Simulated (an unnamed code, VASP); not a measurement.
**One calculation of InSe, two programs**

```
CELL_PARAMETERS angstrom
4.02871 0.00000 0.00000
-2.01435 3.48896 0.00000
0.00000 0.00000 16.73418
ATOMIC_POSITIONS crystal
In 0.33333 0.66667 0.16659
In 0.66667 0.33333 0.66659
In 0.33333 0.66667 0.33341
In 0.66667 0.33333 0.83341
Se 0.33333 0.66667 0.58958
Se 0.66667 0.33333 0.08958
Se 0.33333 0.66667 0.91042
Se 0.66667 0.33333 0.41042
```

Alike in both runs: functional PBE; dispersion D4; k mesh 12 × 12 × 2; occupations gaussian, width 0.02 eV; no spin polarisation.

The unnamed code relaxed the structure, and its values are those at the end. VASP's run is a single point on that final structure, the one shown.

|  | VASP | unnamed code |
| --- | --- | --- |
| version | VASP 6.6.1 | unnamed code |
| potentials or method | VASP PAW PBE potentials, release 64 (In_d, Se) | scalar-relativistic, plane waves, PAW |
| plane-wave cutoff (eV) | 500 | 420 |
| valence electrons in the cell | 76 | 116 |

VASP gave:

```
gap on the k mesh at the Fermi level (eV) : 0.36
least direct gap on the mesh (eV)         : 0.36
pressure (GPa)                            : 0.0
rms of the force components (eV/Å)        : 0.006
```

Question: Estimate the unnamed code's values.

Answer: gap on the k mesh at the Fermi level (eV): 0.37; least direct gap on the mesh (eV): 0.37; pressure (GPa): 0.0; rms of the force components (eV/Å): 0.001.

VASP's potentials hold 76 valence electrons a cell and the unnamed code's 116, so a difference there can come from the potentials and not from the codes.

How long it took:

|  | unnamed code | VASP |
| --- | --- | --- |
| wall time | 51 s | not given |
| run on | 4 threads | 1 core |
| processor | Arm Neoverse V2 | virtual AMD Turin |
| launch command | `dft run input.yaml --threads 4 --pin off --max-ram 10240MiB --backend cpu --events-out ev --progress --plain --runs-dir out` | `mpirun -np 1 vasp_std > vasp.out` |

Each time is that of a single run on a shared host, so it is rough. The unnamed code's time covers its whole relaxation, of 6 steps. The unnamed code was a development build.
